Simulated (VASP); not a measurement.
# ScAl4As (P4/mmm) in VASP: a series of runs, part 2 of 2

VASP 6.6.1. The steps go on from the part before.

### Step 5. Single point, PBE

This run uses another cell than the first one, of 23.53 Å³/atom.

INCAR

```
ALGO     = Fast           # electronic algorithm
EDIFF    = 1E-7           # SCF threshold, eV
ENCUT    = 520            # plane-wave cutoff, eV
GGA      = PE             # functional
ISIF     = 2              # what is computed and relaxed
ISMEAR   = 0              # smearing method
LASPH    = T              # aspherical terms in the spheres
LCHARG   = T              # write CHGCAR
LELF     = T              # ELF
LREAL    = F              # projectors in reciprocal space
LVHAR    = T            
LWAVE    = F              # write WAVECAR
NBANDS   = 23             # bands
NELM     = 100            # most SCF steps
PREC     = Accurate       # precision mode
SIGMA    = 0.1            # smearing width, eV
```

KPOINTS

```
k-points
0
Gamma
  10 10 4
```

POSCAR

```
ScAl4As
1.0
    3.7515753987      0.0000000000      0.0000000000
    0.0000000000      3.7515753987      0.0000000000
    0.0000000000      0.0000000000     10.0324699258
Sc Al As
1 4 1
Direct
    0.5000000000      0.5000000000      0.5000000000
    0.0000000000      0.0000000000      0.5000000000
    0.0000000000      0.0000000000      0.7466785954
    0.0000000000      0.0000000000      0.2533214046
    0.5000000000      0.5000000000      0.0000000000
    0.0000000000      0.0000000000      0.0000000000
```

Potentials or basis: VASP PAW PBE potentials, release 64 (Sc_sv, Al, As).

Launch:

```
> cat potpaw_PBE.64/Sc_sv/POTCAR potpaw_PBE.64/Al/POTCAR potpaw_PBE.64/As/POTCAR > POTCAR
> mpirun -np 1 vasp_std > vasp.out
```

OUTCAR:

```text
EDIFF = 1E-7
   ENCUT = 520
   GGA = PE
   ISIF = 2
   ISMEAR = 0
   LASPH = T
   LREAL = F
   NELM = 100
   PREC = Accurate

 ion  position               nearest neighbor table
   1  0.500  0.500  0.500-   2 2.65   2 2.65   2 2.65   2 2.65
   2  0.000  0.000  0.500-   3 2.47   4 2.47   1 2.65   1 2.65   1 2.65   1 2.65
   3  0.000  0.000  0.747-   2 2.47   6 2.54
   4  0.000  0.000  0.253-   2 2.47   6 2.54
   5  0.500  0.500  0.000-   6 2.65   6 2.65   6 2.65   6 2.65
   6  0.000  0.000  0.000-   3 2.54   4 2.54   5 2.65   5 2.65   5 2.65   5 2.65
[... 833 lines left out ...]
  -------------------------------------------------------------------------------------
  Total        0.0691901      0.0691901      0.0524659      0.0000000     -0.0000000      0.0000000
  in kB        0.7850901      0.7850901      0.5953233      0.0000000     -0.0000000      0.0000000
  external PRESSURE =       0.7218345 kB  Pullay stress =       0.0000000 kB

 VOLUME and BASIS-vectors are now :
 -----------------------------------------------------------------------------
  energy-cutoff  :      520.00
  volume of cell :      141.20
      direct lattice vectors                 reciprocal lattice vectors
     3.751575399  0.000000000  0.000000000     0.266554685  0.000000000  0.000000000
     0.000000000  3.751575399  0.000000000     0.000000000  0.266554685  0.000000000
     0.000000000  0.000000000 10.032469926     0.000000000  0.000000000  0.099676352

 POSITION                                       TOTAL-FORCE (eV/Angst)
 -----------------------------------------------------------------------------------
      1.87579      1.87579      5.01623         0.000000      0.000000      0.000000
      0.00000      0.00000      5.01623         0.000000      0.000000      0.000000
      0.00000      0.00000      7.49103         0.000000      0.000000     -0.005449
      0.00000      0.00000      2.54144         0.000000     -0.000000      0.005449
      1.87579      1.87579      0.00000         0.000000      0.000000      0.000000
      0.00000      0.00000      0.00000         0.000000      0.000000      0.000000
 -----------------------------------------------------------------------------------
    total drift:                                0.000000      0.000000      0.000000

  FREE ENERGIE OF THE ION-ELECTRON SYSTEM (eV)
  ---------------------------------------------------
  free  energy   TOTEN  =       -23.6938931365 eV

  energy  without entropy=      -23.6750510101  energy(sigma->0) =      -23.68447207
```

stdout:

```text
POSCAR found type information on POSCAR ScAlAs
 POSCAR found :  3 types and       6 ions
 scaLAPACK will be used
 LDA part: xc-table for (Slater+PW92), standard interpolation
 POSCAR, INCAR and KPOINTS ok, starting setup
 FFT: planning ... GRIDC
 FFT: planning ... GRID_SOFT
 FFT: planning ... GRID
 WAVECAR not read
 entering main loop
```

It took 2.7 min on 1 thread of Intel Xeon 6975P-C (Granite Rapids), shared host; peak memory 0.38 GiB.

What came out:

```yaml
Free_energy: -23.6939 eV
Pressure: 0.1 GPa
Largest_force: 0.005 eV/Å
Band_gap_on_the_k_mesh: zero (bands 14 and 15 overlap by 2.67 eV)
```

Forces on the atoms (eV/Å):
```
Sc   0.000  0.000  0.000
Al   0.000  0.000  0.000
Al   0.000  0.000 -0.005
Al   0.000  0.000  0.005
Al   0.000  0.000  0.000
As   0.000  0.000  0.000
```

### Step 6. Relaxation of cell and atoms, PBE

This run uses another cell than the first one, of 23.66 Å³/atom.

INCAR

```
PREC = Accurate ; ENCUT = 600
EDIFF = 1E-6 ; ISMEAR = 0
SIGMA = 0.1 ; LREAL = False
LASPH = True ; NELM = 60
ALGO = Fast ; ISIF = 3
LWAVE = False ; LCHARG = False
GGA = PE ; IBRION = 2
NSW = 100 ; EDIFFG = -0.01
```

KPOINTS

```
Automatic mesh
0
Gamma
  10 10 4
```

POSCAR

```
ScAl4As
1.0
    3.7680131356      0.0000000000      0.0000000000
    0.0000000000      3.7680131356      0.0000000000
    0.0000000000      0.0000000000      9.9990356172
Sc Al As
1 4 1
Direct
    0.5000000000      0.5000000000      0.5000000000
    0.0000000000      0.0000000000      0.5000000000
    0.0000000000      0.0000000000      0.7497952388
    0.0000000000      0.0000000000      0.2502047612
    0.5000000000      0.5000000000      0.0000000000
    0.0000000000      0.0000000000      0.0000000000
```

Potentials or basis: VASP PAW PBE potentials, release 64 (Sc_sv, Al, As).

Launch:

```
> cat potpaw_PBE.64/Sc_sv/POTCAR potpaw_PBE.64/Al/POTCAR potpaw_PBE.64/As/POTCAR > POTCAR
> mpirun -np 1 vasp_std > vasp.out
```

OUTCAR:

```text
PREC = Accurate
   ENCUT = 600
   EDIFF = 1E-6
   ISMEAR = 0
   LREAL = False
   LASPH = True
   NELM = 60
   ISIF = 3
   GGA = PE
   IBRION = 2
   NSW = 100
   EDIFFG = -0.01

 ion  position               nearest neighbor table
   1  0.500  0.500  0.500-   2 2.66   2 2.66   2 2.66   2 2.66
   2  0.000  0.000  0.500-   3 2.50   4 2.50   1 2.66   1 2.66   1 2.66   1 2.66
   3  0.000  0.000  0.750-   2 2.50   6 2.50
   4  0.000  0.000  0.250-   2 2.50   6 2.50
   5  0.500  0.500  0.000-   6 2.66   6 2.66   6 2.66   6 2.66
   6  0.000  0.000  0.000-   3 2.50   4 2.50   5 2.66   5 2.66   5 2.66   5 2.66

  LATTYP: Found a simple tetragonal cell.
 ALAT       =     3.7680131356
 C/A-ratio  =     2.6536626220

  Lattice vectors:

 A1 = (   3.7680131356,   0.0000000000,   0.0000000000)
 A2 = (   0.0000000000,   3.7680131356,   0.0000000000)
[... 307 lines left out ...]

 Free energy of the ion-electron system (eV)
  ---------------------------------------------------
  ext. energy  EPLUGINS =         0.00000000
  ---------------------------------------------------
  free energy    TOTEN  =       -23.69433540 eV

  energy without entropy =      -23.67545381  energy(sigma->0) =      -23.68489460

 E-fermi :   4.4472     XC(G=0):  -9.0818

 val. band max:        4.4459669607   @ k =   0.5000   0.1000   0.0000
 cond. band min:       4.4577331644   @ k =   0.2000   0.0000   0.0000
 fundamental gap:      0.0117662037
 Fermi energy:         4.4472496690

 k-point     1 :       0.0000    0.0000    0.0000
  band No.  band energies     occupation
      1     -44.9550      2.00000
      2     -23.8030      2.00000
      3     -23.5035      2.00000
      4     -23.5035      2.00000
      5      -8.2268      2.00000
      6      -3.1431      2.00000
[... 481 lines left out ...]
      5      -7.9520      2.00000
      6      -2.9253      2.00000
[... 10 lines left out ...]
     17       5.7329      0.00000
     18       6.2607      0.00000

 [... further k-points ...]
[... 5 lines left out ...]
  --------------------------------------------------------------------------------------
  -------------------------------------------------------------------------------------
  Total       -0.0143689     -0.0143689     -0.0094965      0.0000000     -0.0000000      0.0000000
  in kB       -0.1627006     -0.1627006     -0.1075298      0.0000000     -0.0000000      0.0000000
  external PRESSURE =      -0.1443103 kB  Pullay stress =       0.0000000 kB
[... 21 lines left out ...]
  FREE ENERGIE OF THE ION-ELECTRON SYSTEM (eV)
  ---------------------------------------------------
  free  energy   TOTEN  =       -23.6943353977 eV

  energy  without entropy=      -23.6754538065  energy(sigma->0) =      -23.68489460

 reached required accuracy - stopping structural energy minimisation
```

OSZICAR:

```text
N       E                     dE             d eps       ncg     rms          rms(c)
DAV:   1     0.220234735064E+03    0.22023E+03   -0.12538E+04  2300   0.147E+03
[... 41 lines left out ...]
RMM:   2    -0.236953138713E+02    0.27633E-02   -0.22400E-02  2649   0.157E+00    0.153E-01
RMM:   3    -0.236944401509E+02    0.87372E-03   -0.62945E-03  2834   0.465E-01    0.659E-02
RMM:   4    -0.236943612693E+02    0.78882E-04   -0.75869E-04  2856   0.149E-01    0.354E-02
RMM:   5    -0.236943304888E+02    0.30780E-04   -0.25711E-04  2778   0.933E-02    0.103E-02
RMM:   6    -0.236943347693E+02   -0.42805E-05   -0.68822E-05  2715   0.536E-02    0.700E-03
RMM:   7    -0.236943350275E+02   -0.25826E-06   -0.11518E-05  2000   0.266E-02    0.314E-03
RMM:   8    -0.236943353977E+02   -0.37014E-06   -0.36000E-06  1571   0.184E-02
   4 F= -.23694335E+02 E0= -.23684895E+02  d E =-.471005E-03
```

CONTCAR:

```text
ScAl4As
   1.00000000000000
     3.7543791099875534    0.0000000000000000    0.0000000000000000
     0.0000000000000000    3.7543791099875534    0.0000000000000000
     0.0000000000000000   -0.0000000000000000   10.0385158918223443
  Sc              Al              As
     1     4     1
Direct
     0.5000000000000000    0.5000000000000000    0.5000000000000000
     1.0000000000000000    1.0000000000000000    0.5000000000000000
     0.0000000000000000    0.0000000000000000    0.7466476182158888
     0.0000000000000000    0.0000000000000000    0.2533523817841113
     0.5000000000000000    0.5000000000000000    1.0000000000000000
     1.0000000000000000    1.0000000000000000    1.0000000000000000

  0.00000000E+00  0.00000000E+00  0.00000000E+00
  0.00000000E+00  0.00000000E+00  0.00000000E+00
  0.00000000E+00  0.00000000E+00  0.00000000E+00
  0.00000000E+00  0.00000000E+00  0.00000000E+00
  0.00000000E+00  0.00000000E+00  0.00000000E+00
  0.00000000E+00  0.00000000E+00  0.00000000E+00
```

It took 5.5 min on 1 thread of Intel Xeon 6975P-C (Granite Rapids), shared host; peak memory 0.43 GiB.

What came out:

```yaml
Free_energy: -23.6943 eV
Relaxed_volume: 23.58 Å³/atom
Relaxed_cell: a = 3.754 Å, b = 3.754 Å, c = 10.039 Å, α = 90.00°, β = 90.00°, γ = 90.00°
Space_group_after_relaxing_to_0.1_Å: P4/mmm (No. 123)
Energy_gained_by_relaxing: 1.8 meV/atom
Ionic_steps: 4
Pressure_after_relaxing: 0.0 GPa
Largest_force_after_relaxing: 0.003 eV/Å
Band_gap_on_the_k_mesh: zero (bands 14 and 15 overlap by 2.67 eV)
```

Forces on the atoms (eV/Å):
```
Sc   0.000  0.000  0.000
Al   0.000  0.000  0.000
Al   0.000  0.000 -0.003
Al   0.000  0.000  0.003
Al   0.000  0.000  0.000
As   0.000  0.000  0.000
```

Step by step:
| step | energy change (eV) | largest force (eV/Å) | pressure (GPa) | volume (Å³) |
| --- | --- | --- | --- | --- |
| 1 | 0.0000 | 0.2902 | -0.18 | 141.97 |
| 2 | -0.0076 | 0.1652 | -0.01 | 141.41 |
| 3 | -0.0104 | 0.0311 | 0.20 | 140.83 |
| 4 | -0.0109 | 0.0032 | -0.01 | 141.50 |

Final structure:
```cif
data_structure
_symmetry_space_group_name_H-M 'P 1'
_symmetry_Int_Tables_number 1
_cell_length_a 3.7544
_cell_length_b 3.7544
_cell_length_c 10.0385
_cell_angle_alpha 90.000
_cell_angle_beta 90.000
_cell_angle_gamma 90.000
_cell_volume 141.50
loop_
_atom_site_label
_atom_site_type_symbol
_atom_site_fract_x
_atom_site_fract_y
_atom_site_fract_z
_atom_site_occupancy
Sc1 Sc 0.50000 0.50000 0.50000 1
Al1 Al 0.00000 0.00000 0.50000 1
Al2 Al 0.00000 0.00000 0.74665 1
Al3 Al 0.00000 0.00000 0.25335 1
Al4 Al 0.50000 0.50000 0.00000 1
As1 As 0.00000 0.00000 0.00000 1
```

Levels at points of the mesh, in eV from the Fermi level:
```tsv
k point	band 12	band 13	band 14	band 15	band 16	band 17
(0.00, 0.00, 0.00)	-1.35	-0.20	1.55	1.57	1.57	1.75
(0.50, 0.00, 0.00)	-1.26	-1.01	-0.13	-0.09	1.36	2.22
(0.50, 0.50, 0.00)	-1.56	-1.56	-1.11	-1.11	-0.39	0.99
(0.00, 0.00, 0.50)	-1.10	-0.20	-0.09	1.64	1.64	1.75
(0.50, 0.00, 0.50)	-1.14	-1.01	-0.15	0.45	1.08	1.45
(0.50, 0.50, 0.50)	-1.75	-1.75	-0.71	-0.71	0.54	0.91
```

### Step 7. Overview

```csv
task,cell,k mesh,cutoff (eV),gap on the mesh (eV),pressure (GPa),relaxed volume (Å³/atom),largest force (eV/Å)
single point,"a = 4.162, b = 4.162, c = 6.060 Å, 6 atoms, atomic positions A",4 × 4 × 4,520,none,127.0,-,23.15
single point,"a = 3.768, b = 3.768, c = 9.999 Å, 6 atoms, atomic positions B",4 × 4 × 4,520,none,0.0,-,0.02
relaxation of cell and atoms,"relaxed from a = 4.162, b = 4.162, c = 6.060 Å, 6 atoms, atomic positions A",4 × 4 × 4,600,none,0.0,23.60,-
single point,"a = 3.752, b = 3.752, c = 10.032 Å, 6 atoms, atomic positions C",10 × 10 × 4,520,none,0.1,-,0.01
relaxation of cell and atoms,"relaxed from a = 3.768, b = 3.768, c = 9.999 Å, 6 atoms, atomic positions B",10 × 10 × 4,600,none,0.0,23.58,-
```

Alike in all rows: level PBE; potentials or basis VASP PAW PBE potentials, release 64 (Sc_sv, Al, As); no spin polarisation; smearing gaussian 0.1 eV.

Caveats: some runs use coarse meshes; atoms lie so close that the PAW spheres overlap strongly, which falsifies energies and pressures (at least some runs); forces of over 1 eV/Å act on the atoms, so gaps and moduli don't describe the material at rest (at least some runs); the volume moved by over 15 % at a fixed basis, so the end points are rough (at least some runs).

Total energies depend on the potentials used, so only differences within one code and one set of settings carry meaning.

The gap in the log of VASP goes by the Fermi energy; the results here count the filled bands.